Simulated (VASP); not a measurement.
A run of VASP 6.6.1 is set up as follows.

File INCAR:

```
PREC = Accurate
ENCUT = 600
EDIFF = 1E-8
ISMEAR = 0
SIGMA = 0.01
LREAL = F
LASPH = T
NELM = 120
ALGO = Normal
ISIF = 2
LWAVE = F
LCHARG = F
GGA = PE
NBANDS = 16
IBRION = 8
NSW = 1
LEPSILON = T
GGA_COMPAT = F
```

KPOINTS

```
Automatic mesh
0
Gamma
  8 8 8
```

The input POSCAR:

```
CuI
1.0
    0.0000000000      3.0239067263      3.0239067263
    3.0239067263      0.0000000000      3.0239067263
    3.0239067263      3.0239067263      0.0000000000
Cu I
1 1
Direct
    0.2500000000      0.2500000000      0.2500000000
    0.0000000000      0.0000000000      0.0000000000
```

Potentials or basis: VASP PAW PBE potentials, release 64 (Cu, I).

Run with:

```sh
$ cat potpaw_PBE.64/Cu/POTCAR potpaw_PBE.64/I/POTCAR > POTCAR
$ mpirun -np 1 vasp_std > vasp.out
```

Task: Estimate the electronic dielectric tensor (diagonal).

Result: 6.55.

Task: Estimate the Born charges (mean of the diagonal).

Result: Cu +1.11; I -1.11 e.

Task: What does it give for the highest phonon frequency at Γ, LO-TO splitting left out?

Result: 129 cm⁻¹.

Born effective charge tensors (e):
atom 1, Cu
```
1.11 0.00 0.00
0.00 1.11 0.00
0.00 0.00 1.11
```
atom 2, I
```
-1.11  0.00  0.00
 0.00 -1.11  0.00
 0.00  0.00 -1.11
```

Timing: the PBE phonon run behind this took 13 min of wall time on one MPI rank of Intel Xeon 8481C. The host was shared with other jobs, which can slow a run.
